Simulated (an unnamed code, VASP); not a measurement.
# MnO2: VASP beside the unnamed code

```
CELL_PARAMETERS angstrom
4.38081 0.00000 0.00000
0.00000 4.38081 0.00000
0.00000 0.00000 2.87973
ATOMIC_POSITIONS crystal
Mn 0.00000 0.00000 0.00000
Mn 0.50000 0.50000 0.50000
O 0.30400 0.30400 0.00000
O 0.69600 0.69600 0.00000
O 0.80400 0.19600 0.50000
O 0.19600 0.80400 0.50000
```

Alike in both runs: task single point; functional PBE; k mesh 5 × 5 × 8; collinear spin; Hubbard terms Mn d U = 3.55 eV.

|  | VASP | unnamed code |
| --- | --- | --- |
| version | VASP 6.6.1 | unnamed code |
| potentials or method | VASP PAW PBE potentials, release 64 (Mn_pv, O) | PAW plane waves |
| plane-wave cutoff (eV) | 600 | 420 |
| occupations | fermi-dirac, width 0.1 eV | fermi-dirac |
| valence electrons in the cell | 50 | 54 |

The unnamed code gave:

| Item | Value |
| --- | --- |
| pressure (GPa) | 11.3 |
| traceless stress, the component that is largest in VASP (GPa) | 0.99 |
| rms of the force components (eV/Å) | 0.069 |
| net moment per atom (μB) | 1.00 |
| size of the moment on the site where the two differ most (μB) | 2.63 |

Task: What did VASP give for the same quantities?

Result: Pressure (GPa): 12.3; traceless stress, the component that is largest in VASP (GPa): 0.87; rms of the force components (eV/Å): 0.054; net moment per atom (μB): 1.00; size of the moment on the site where the two differ most (μB): 2.99.

Site moments also hang on the region over which each program counts them. The programs project onto different local orbitals, so the same U acts differently, and such runs can settle in different states. Atom by atom the forces differ by 0.015 eV/Å (rms over components). VASP's potentials hold 50 valence electrons a cell and the unnamed code's 54, so a difference there can come from the potentials and not from the codes. The unnamed code's warnings: filled band counts differ across k points, stability check not made.
